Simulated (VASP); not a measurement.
Input of a VASP 6.6.1 run:

The input INCAR:

```
PREC = Accurate
ENCUT = 450
EDIFF = 1E-7
ISMEAR = 0
SIGMA = 0.02
LREAL = False
LASPH = True
NELM = 120
ALGO = Normal
ISIF = 2
LWAVE = False
LCHARG = False
GGA = PS
IBRION = 2
NSW = 60
EDIFFG = -0.002
GGA_COMPAT = False
NELMIN = 4
```

The input KPOINTS:

```
Automatic mesh
0
Gamma
  9 9 9
```

File POSCAR:

```
AlAs
1.0
   -0.0236441585      2.8207481105      2.8207481105
    2.8207481105     -0.0236441585      2.8207481105
    2.8207481105      2.8207481105     -0.0236441585
Al As
1 1
Direct
    0.0000000000      0.0000000000      0.0000000000
    0.2500000000      0.2500000000      0.2500000000
```

Potentials or basis: VASP PAW PBE potentials, release 64 (Al, As).

Launch:

```sh
$ cat potpaw_PBE.64/Al/POTCAR potpaw_PBE.64/As/POTCAR > POTCAR
$ mpirun -np 1 vasp_std > vasp.out
```

(1) What does it give for the band gap on the k mesh?

(2) Estimate the energy gained by relaxing.

Answers

(1) 1.32 eV (least direct gap 1.88 eV).

(2) 0.4 meV/atom.

Caveat: the cell differs from its parent crystal (strained cell); an odd mesh through Γ misses points on the zone boundary, where band edges can lie.

Timing: the PBEsol relaxation behind this (2 atoms in its input) needed 72 s of wall time on one MPI rank of AMD EPYC 7R13. The host was shared with other jobs.
